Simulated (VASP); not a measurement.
# GaP (P6_3/mmc) in VASP: relaxation of cell and atoms with r2SCAN+rVV10

Aim: the relaxation of cell and atoms of GaP with r2SCAN+rVV10.

Everything below comes from runs of VASP 6.6.1. Logs are shortened: lines on timing, memory, paths and dates and some standing lists are left out, and cuts for length are marked.

### 1 The cell of the first run

It takes space group P6_3/mmc (No. 194, hexagonal). Conventional cell: a = 3.562 Å, b = 3.562 Å, c = 6.052 Å, α = 90.00°, β = 90.00°, γ = 120.00°. Ga (site symmetry -3m) has 6 P at 2.55 Å and 2 Ga at 3.03 Å within 3.4 Å. Within 3.4 Å of P (site symmetry -6m2) lie 6 Ga at 2.55 Å.

### 2 Relaxation of cell and atoms, r2SCAN+rVV10

The input, POSCAR:

```
GaP
1.0
    3.5615490948      0.0000000000      0.0000000000
   -1.7807745474      3.0843919929      0.0000000000
    0.0000000000      0.0000000000      6.0517858936
Ga P
2 2
Direct
    0.0000000000      0.0000000000      0.0000000000
    0.0000000000      0.0000000000      0.5000000000
    0.3333333333      0.6666666667      0.2500000000
    0.6666666667      0.3333333333      0.7500000000
```

The input, INCAR.step1:

```
PREC = Accurate
ENCUT = 600
ISMEAR = -1
SIGMA = 0.03
LREAL = False
LASPH = True
NELM = 80
GGA = PE
ALGO = Normal
EDIFF = 1E-4
LWAVE = True
LCHARG = False
```

The input, INCAR.step2:

```
PREC = Accurate
ENCUT = 600
EDIFF = 1E-7
ISMEAR = -1
SIGMA = 0.03
LREAL = False
LASPH = True
NELM = 80
ALGO = Normal
ISIF = 3
LWAVE = False
LCHARG = False
METAGGA = R2SCAN
LMIXTAU = True
LUSE_VDW = True
IVDW_NL = 2
BPARAM = 11.95
CPARAM = 0.0093
IBRION = 2
NSW = 100
EDIFFG = -0.01
ISTART = 1
```

The input, KPOINTS:

```
regular mesh
0
Gamma
  12 12 4
```

Potentials or basis: VASP PAW PBE potentials, release 64 (Ga_d, P).

The run is started by

```sh
cat potpaw_PBE.64/Ga_d/POTCAR potpaw_PBE.64/P/POTCAR > POTCAR
cp INCAR.step1 INCAR
mpirun -np 1 vasp_std > vasp.out
cp INCAR.step2 INCAR
mpirun -np 1 vasp_std > vasp.out
```

OUTCAR:

```text
PREC = Accurate
   ENCUT = 600
   EDIFF = 1E-7
   ISMEAR = -1
   LREAL = False
   LASPH = True
   NELM = 80
   ISIF = 3
   METAGGA = R2SCAN
   IVDW_NL = 2
   BPARAM = 11.95
   IBRION = 2
   NSW = 100
   EDIFFG = -0.01
   ISTART = 1

 ion  position               nearest neighbor table
   1  0.000  0.000  0.000-   3 2.55   4 2.55   3 2.55   4 2.55   4 2.55   3 2.55
   2  0.000  0.000  0.500-   3 2.55   4 2.55   3 2.55   4 2.55   4 2.55   3 2.55
   3  0.333  0.667  0.250-   1 2.55   2 2.55   1 2.55   2 2.55   1 2.55   2 2.55
   4  0.667  0.333  0.750-   1 2.55   2 2.55   1 2.55   2 2.55   1 2.55   2 2.55

  LATTYP: Found a hexagonal cell.
 ALAT       =     3.5615490948
 C/A-ratio  =     1.6992004694

  Lattice vectors:

 A1 = (   3.5615490948,   0.0000000000,   0.0000000000)
 A2 = (  -1.7807745474,   3.0843919929,   0.0000000000)
 A3 = (   0.0000000000,   0.0000000000,   6.0517858936)

Analysis of symmetry for initial positions (statically):
=====================================================================
 Subroutine PRICEL returns:
 Original cell was already a primitive cell.

 Routine SETGRP: Setting up the symmetry group for a
 hexagonal supercell.

 Subroutine GETGRP returns: Found 24 space group operations
 (whereof 12 operations were pure point group operations)
 out of a pool of 24 trial point group operations.

The static configuration has the point symmetry D_3d.
 The point group associated with its full space group is D_6h.

Analysis of symmetry for dynamics (positions and initial velocities):
=====================================================================
 Subroutine PRICEL returns:
 Original cell was already a primitive cell.

 Routine SETGRP: Setting up the symmetry group for a
 hexagonal supercell.

 Subroutine GETGRP returns: Found 24 space group operations
 (whereof 12 operations were pure point group operations)
 out of a pool of 24 trial point group operations.

The dynamic configuration has the point symmetry D_3d.
 The point group associated with its full space group is D_6h.

 Subroutine INISYM returns: Found 24 space group operations
 (whereof 12 operations are pure point group operations),
 and found     1 'primitive' translations

----------------------------------------------------------------------------------------

                                     Primitive cell

  volume of cell :      66.4802

  direct lattice vectors                    reciprocal lattice vectors
     3.561549095  0.000000000  0.000000000     0.280776700  0.162106503  0.000000000
    -1.780774547  3.084391993  0.000000000     0.000000000  0.324213006  0.000000000
     0.000000000  0.000000000  6.051785894     0.000000000  0.000000000  0.165240479

  length of vectors
     3.561549095  3.561549095  6.051785894     0.324213006  0.324213006  0.165240479

  position of ions in fractional coordinates (direct lattice)
     0.000000000  0.000000000  0.000000000
     0.000000000  0.000000000  0.500000000
     0.333333333  0.666666667  0.250000000
     0.666666667  0.333333333  0.750000000

  ion indices of the primitive-cell ions
   primitive index   ion index
                 1           1
                 2           2
                 3           3
                 4           4

----------------------------------------------------------------------------------------

 KPOINTS: regular mesh

Automatic generation of k-mesh.
 Grid dimensions read from file:
 generate k-points for:   12   12    4

 Generating k-lattice:

  Cartesian coordinates                     Fractional coordinates (reciprocal lattice)
     0.023398058  0.013508875  0.000000000     0.083333333  0.000000000  0.000000000
     0.000000000  0.027017751  0.000000000     0.000000000  0.083333333  0.000000000
     0.000000000  0.000000000  0.041310120     0.000000000  0.000000000  0.250000000

  Length of vectors
     0.027017751  0.027017751  0.041310120

  Shift w.r.t. Gamma in fractional coordinates (k-lattice)
     0.000000000  0.000000000  0.000000000

 Subroutine IBZKPT returns following result:
 ===========================================

 Found     57 irreducible k-points:

 Following reciprocal coordinates:
            Coordinates               Weight
  0.000000  0.000000  0.000000      1.000000
  0.083333 -0.000000  0.000000      6.000000
  0.166667  0.000000  0.000000      6.000000
  0.250000  0.000000  0.000000      6.000000
  0.333333 -0.000000  0.000000      6.000000
  0.416667  0.000000  0.000000      6.000000
[... 16 lines left out ...]
  0.250000  0.000000  0.250000     12.000000
  0.333333 -0.000000  0.250000     12.000000
 [... further k-points ...]
   k-points           NKPTS =     57   k-points in BZ     NKDIM =     57   number of bands    NBANDS=     22
   number of dos      NEDOS =    301   number of ions     NIONS =      4
   total plane-waves  NPLWV =  37632
   dimension x,y,z NGX =    28 NGY =   28 NGZ =   48
   dimension x,y,z NGXF=    56 NGYF=   56 NGZF=   96
   ions per type =               2   2
   NGX,Y,Z   is equivalent  to a cutoff of  13.07, 13.07, 13.19 a.u.
   NGXF,Y,Z  is equivalent  to a cutoff of  26.14, 26.14, 26.37 a.u.
 SYSTEM =  unknown system
   PREC   = accura    normal or accurate (medium, high low for compatibility)
   ISTART =      1    job   : 0-new  1-cont  2-samecut
   ICHARG =      0    charge: 1-file 2-atom 10-const
   ISPIN  =      1    spin polarized calculation?
   LNONCOLLINEAR =      F non collinear calculations
   LSORBIT =      F    spin-orbit coupling
   LASPH  =      T    aspherical Exc in radial PAW
   ENCUT  =  600.0 eV  44.10 Ry    6.64 a.u.   7.11  7.11 12.09*2*pi/ulx,y,z
   NELM   =     80;   NELMIN=  2; NELMDL=  0     # of ELM steps
   EDIFF  = 0.1E-06   stopping-criterion for ELM
   LREAL  =      F    real-space projection
   EDIFFG = -.1E-01   stopping-criterion for IOM
   NSW    =    100    number of steps for IOM
   IBRION =      2    ionic relax: 0-MD 1-quasi-New 2-CG
   NFREE  =      1    steps in history (QN), initial steepest desc. (CG)
   ISIF   =      3    stress and relaxation
   ISYM   =      2    0-nonsym 1-usesym 2-fastsym
   POTIM  = 0.5000    time-step for ionic-motion
   TEBEG  =    0.0;   TEEND  =   0.0 temperature during run
   PSTRESS=    0.0 pullay stress
   NELECT =      36.0000    total number of electrons
   NUPDOWN=      -1.0000    fix difference up-down
   EMIN   =  10.00;   EMAX   =-10.00  energy-range for DOS
   EFERMI =   0.00;   METHOD = LEGACY
   ISMEAR =    -1;   SIGMA  =   0.03  broadening in eV -4-tet -1-fermi 0-gaus
   EFERMI_NEDOS =   21; number of points for ismear=-14 and -15
   IALGO  =     38    algorithm
   IMIX   =      4    mixing-type and parameters
     AMIX     =   0.40;   BMIX     =  1.00
     AMIX_MAG =   1.60;   BMIX_MAG =  1.00
  volume/ion in A,a.u.               =      16.62       112.16
  Fermi-wavevector in a.u.,A,eV,Ry     =   1.334376  2.521606 24.225990  1.780560
  Thomas-Fermi vector in A             =   2.463162
   LORBIT       =      0    0 simple, 1 ext, 2 COOP (PROOUT), +10 PAW based schemes
   METAGGA = R2SCAN    functional components
   LHFCALC =     F    Hartree Fock is set to
   AEXX    =    0.0000 exact exchange contribution
   IVDW_NL    =     2    kernel type
   BPARAM     =11.9500
   IVDW    =     0    specifies the selected vdW correction
   LEPSILON=     F    determine dielectric tensor
   LRPA    =     F    only Hartree local field effects (RPA)
 conjugate gradient relaxation of ions
 non-spin polarized calculation
  energy-cutoff  :      600.00
  volume of cell :       66.48
 maximum number of plane-waves:      2235
   NGX = 15   NGY = 15   NGZ = 25

--------------------------------------- Ionic step        1  -------------------------------------------

 number of electron      35.9999986 magnetization

 Free energy of the ion-electron system (eV)
  ---------------------------------------------------
  ext. energy  EPLUGINS =         0.00000000
  ---------------------------------------------------
  free energy    TOTEN  =       -39.87525661 eV

  energy without entropy =      -39.87189937  energy(sigma->0) =      -39.87357799

------------------------ aborting loop because EDIFF is reached ----------------------------------------

  FORCE on cell =-STRESS in cart. coord.  units (eV):
  Direction    XX          YY          ZZ          XY          YZ          ZX
  --------------------------------------------------------------------------------------
  -------------------------------------------------------------------------------------
  Total        0.4845801      0.4845801     -0.3636981      0.0000000      0.0000000      0.0000000
  in kB       11.6784198     11.6784198     -8.7651552      0.0000000      0.0000000      0.0000000
  external PRESSURE =       4.8638948 kB  Pullay stress =       0.0000000 kB

 VOLUME and BASIS-vectors are now :
 -----------------------------------------------------------------------------
  energy-cutoff  :      600.00
  volume of cell :       66.48
      direct lattice vectors                 reciprocal lattice vectors
     3.561549095  0.000000000  0.000000000     0.280776700  0.162106503  0.000000000
    -1.780774547  3.084391993  0.000000000     0.000000000  0.324213006  0.000000000
     0.000000000  0.000000000  6.051785894     0.000000000  0.000000000  0.165240479
[... 115 lines left out ...]
 POSITION                                       TOTAL-FORCE (eV/Angst)
 -----------------------------------------------------------------------------------
      3.58283      0.00000      6.00796         0.000000      0.000000      0.000000
      3.58283      0.00000      3.00398        -0.000000      0.000000      0.000000
     -0.00000      2.06855      1.50199         0.000000      0.000000      0.000000
      1.79141      1.03427      4.50597        -0.000000      0.000000     -0.000000
 -----------------------------------------------------------------------------------
    total drift:                                0.000000      0.000000      0.000000

  FREE ENERGIE OF THE ION-ELECTRON SYSTEM (eV)
  ---------------------------------------------------
  free  energy   TOTEN  =       -39.8793082897 eV

  energy  without entropy=      -39.8760454565  energy(sigma->0) =      -39.87767687

--------------------------------------- Ionic step        5  -------------------------------------------

 number of electron      35.9999986 magnetization

 Free energy of the ion-electron system (eV)
  ---------------------------------------------------
  ext. energy  EPLUGINS =         0.00000000
  ---------------------------------------------------
  free energy    TOTEN  =       -39.87931672 eV

  energy without entropy =      -39.87606834  energy(sigma->0) =      -39.87769253

 E-fermi :   6.6064     XC(G=0): -11.9095

 val. band max:        6.5542242168   @ k =   0.2500   0.2500   0.2500
 cond. band min:       6.6114619566   @ k =   0.1667   0.0833   0.0000
 fundamental gap:      0.0572377398
 Fermi energy:         6.6063853384

 k-point     1 :       0.0000    0.0000    0.0000
  band No.  band energies     occupation
      1      -8.7311      2.00000
      2      -8.6959      2.00000
      3      -8.6959      2.00000
      4      -8.6101      2.00000
      5      -8.6101      2.00000
      6      -8.5918      2.00000
[... 14 lines left out ...]
     21      12.0495      0.00000
     22      12.0495      0.00000
[... 552 lines left out ...]
  band No.  band energies     occupation
      1      -8.8293      2.00000
      2      -8.6826      2.00000
      3      -8.6791      2.00000
      4      -8.6713      2.00000
      5      -8.6061      2.00000
      6      -8.5955      2.00000
[... 14 lines left out ...]
     21      10.7399      0.00000
     22      11.4252      0.00000

 [... further k-points ...]
[... 5 lines left out ...]
  --------------------------------------------------------------------------------------
  -------------------------------------------------------------------------------------
  Total        0.0067308      0.0067308      0.0270934     -0.0000000      0.0000000      0.0000000
  in kB        0.1613660      0.1613660      0.6495456     -0.0000000      0.0000000      0.0000000
  external PRESSURE =       0.3240925 kB  Pullay stress =       0.0000000 kB

 VOLUME and BASIS-vectors are now :
 -----------------------------------------------------------------------------
  energy-cutoff  :      600.00
  volume of cell :       66.83
      direct lattice vectors                 reciprocal lattice vectors
     3.583095356  0.000000000  0.000000000     0.279088302  0.161131706  0.000000000
    -1.791547678  3.103051602 -0.000000000     0.000000000  0.322263413  0.000000000
    -0.000000000  0.000000000  6.010597746    -0.000000000  0.000000000  0.166372804

 POSITION                                       TOTAL-FORCE (eV/Angst)
 -----------------------------------------------------------------------------------
      0.00000      0.00000      0.00000         0.000000      0.000000     -0.000000
     -0.00000      0.00000      3.00530         0.000000      0.000000     -0.000000
     -0.00000      2.06870      1.50265         0.000000     -0.000000     -0.000000
      1.79155      1.03435      4.50795        -0.000000      0.000000      0.000000
 -----------------------------------------------------------------------------------
    total drift:                               -0.000000      0.000000      0.000000

  FREE ENERGIE OF THE ION-ELECTRON SYSTEM (eV)
  ---------------------------------------------------
  free  energy   TOTEN  =       -39.8793167175 eV

  energy  without entropy=      -39.8760683428  energy(sigma->0) =      -39.87769253

 reached required accuracy - stopping structural energy minimisation
```

It took 50 min on 1 thread of Intel Xeon 8259CL, shared host; peak memory 0.38 GiB.

What came out:

```
Free energy                           : -39.8793 eV
Relaxed volume                        : 16.71 Å³/atom
Relaxed cell                          : a = 3.583 Å, b = 3.583 Å, c = 6.011 Å, α = 90.00°, β = 90.00°, γ = 120.00°
Space group after relaxing (to 0.1 Å) : P6_3/mmc (No. 194)
Energy gained by relaxing             : 1.0 meV/atom
Ionic steps                           : 5
Pressure after relaxing               : 0.0 GPa
Band gap on the k mesh                : zero (bands 18 and 19 overlap by 3.87 eV)
```

Step by step:
```
step  energy change (eV)  largest force (eV/Å)  pressure (GPa)  volume (Å³)
   1              0.0000                0.0000            0.49        66.48
   2             -0.0038                0.0000           -0.19        66.96
   3             -0.0038                0.0000           -0.25        67.01
   4             -0.0041                0.0000            0.10        66.79
   5             -0.0041                0.0000            0.03        66.83
```

Final structure:
```
CELL_PARAMETERS angstrom
3.58310 0.00000 0.00000
-1.79155 3.10305 0.00000
0.00000 0.00000 6.01060
ATOMIC_POSITIONS crystal
Ga 0.00000 0.00000 0.00000
Ga 0.00000 0.00000 0.50000
P 0.33333 0.66667 0.25000
P 0.66667 0.33333 0.75000
```

Caveat: the PAW data sets were made with another functional, which shifts forces and pressure a little.

The gap in the log of VASP goes by the Fermi energy; the results here count the filled bands.